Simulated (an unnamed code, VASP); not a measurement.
Two plane-wave programs on CdF2

```
Cd F
1.0
     0.00000    2.69418    2.69418
     2.69418    0.00000    2.69418
     2.69418    2.69418    0.00000
Cd F
1 2
Direct
  0.00000 0.00000 0.00000
  0.25000 0.25000 0.25000
  0.75000 0.75000 0.75000
```

Alike in both runs: task single point; functional r2SCAN; k mesh 6 × 6 × 6; occupations methfessel-paxton of order 1, width 0.2 eV; no spin polarisation.

|  | VASP | unnamed code |
| --- | --- | --- |
| version | VASP 6.6.1 | unnamed code |
| potentials or method | VASP PAW PBE potentials, release 64 (Cd, F) | plane waves |
| plane-wave cutoff (eV) | 660 | 500 |
| valence electrons in the cell | 26 | 34 |

VASP gave:

| Property | Result |
| --- | --- |
| gap on the k mesh at the Fermi level (eV) | 3.78 |
| pressure (GPa) | 0.7 |

**Question.** What did the unnamed code give for the same quantities?

**Answer.** gap on the k mesh at the Fermi level (eV): 3.81; pressure (GPa): 0.0.

VASP's potentials were made for PBE, not for r2SCAN. VASP's potentials hold 26 valence electrons a cell and the unnamed code's 34, so a difference there can come from the potentials and not from the codes.

How long it took:

- unnamed code: 1.6 s of wall time on 4 threads of an Arm Neoverse N1, started by `dft run input.yaml --threads 4 --pin off --max-ram 3686MiB --backend cpu --events-out ev --progress --plain --runs-dir out`.

Each time is that of a single run on a host shared with other jobs, which can slow it. A run may also have computed things that aren't shown. The unnamed code was a development build. These times show the scale of the cost.
